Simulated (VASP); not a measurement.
BiTe: relaxation of the atoms with PBE

The system is BiTe.

```
CELL_PARAMETERS angstrom
0.00000 3.16896 3.16896
3.16896 0.00000 3.16896
3.16896 3.16896 0.00000
ATOMIC_POSITIONS crystal
Bi 0.00000 0.00000 0.00000
Te 0.50000 0.50000 0.50000
```

```json
{
  "Program": "VASP 6.6.1",
  "Task": "relaxation of the atoms",
  "Functional": "PBE",
  "Potentials or basis": "VASP PAW PBE potentials, release 64 (Bi_d, Te)",
  "Cutoff": "520 eV",
  "k mesh": "13 × 13 × 13",
  "Occupations": "fermi-dirac, width 0.05 eV",
  "Spin": "no spin polarisation",
  "Dipole correction": "no",
  "Further INCAR settings": "ALGO = Normal; EDIFF = 1e-06; IBRION = 2; EDIFFG = -0.02; NSW = 80"
}
```

```
Pressure after relaxing : 4.3 GPa
Band gap on the k mesh  : zero (an odd number of electrons rules out a gap without spin polarisation)
```

Final structure:
```
Bi Te
1.0
     0.00000    3.16896    3.16896
     3.16896    0.00000    3.16896
     3.16896    3.16896    0.00000
Bi Te
1 1
Cartesian
  0.0000 0.0000 0.0000
  3.1690 3.1690 3.1690
```

Levels at points of the mesh, in eV from the Fermi level:
| k point | band 7 | band 8 | band 9 | band 10 | band 11 | band 12 | band 13 | band 14 |
| --- | --- | --- | --- | --- | --- | --- | --- | --- |
| (0.00, 0.00, 0.00) | -7.88 | -2.71 | -2.71 | -2.71 | 2.29 | 2.29 | 2.29 | 4.57 |

Run time: 74 s on 1 thread of AMD EPYC (Zen 3), on a shared host, peak memory 0.22 GiB.

Caveat: the relaxation stopped at its first step, so nothing moved; spin-orbit coupling is left out, which moves the levels of the heavy elements; an odd number of electrons without spin polarisation forces a metal; a magnetic or distorted state may lie lower.
